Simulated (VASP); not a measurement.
A run of VASP 6.6.1:

INCAR

```
SYSTEM = TiAl
PREC = Accurate
ENCUT = 520
EDIFF = 1E-6
ISMEAR = 0
SIGMA = 0.15
LREAL = .FALSE.
LASPH = .TRUE.
NELM = 80
ALGO = Fast
ISIF = 2
LWAVE = .FALSE.
LCHARG = .FALSE.
GGA = PS
NBANDS = 14
```

KPOINTS

```
Automatic mesh
0
G
  24 24 14
  0 0 0
```

File POSCAR:

```
TiAl
1.0
    2.8478212847      0.0000000000      0.0000000000
   -1.4239106423      2.4662855780      0.0000000000
    0.0000000000      0.0000000000      4.6199447394
Ti Al
1 1
Direct
   -0.1107759309     -0.0810936097      0.0000000000
    0.3333333333      0.6666666667      0.5000000000
```

Potentials or basis: VASP PAW PBE potentials, release 64 (Ti_sv, Al).

Run with:

```sh
$ cat potpaw_PBE.64/Ti_sv/POTCAR potpaw_PBE.64/Al/POTCAR > POTCAR
$ mpirun -np 1 vasp_std > vasp.out
```

Hardware: 1 thread of AMD EPYC 9R45 96-Core Processor (Zen 5), on a shared host.

Task: How long does it take, and how much memory?

Result: It took 21 min on 1 thread of AMD EPYC 9R45 96-Core Processor (Zen 5) (shared host), peak memory 1.1 GiB. Counts: scf iterations 27, k points 2320.
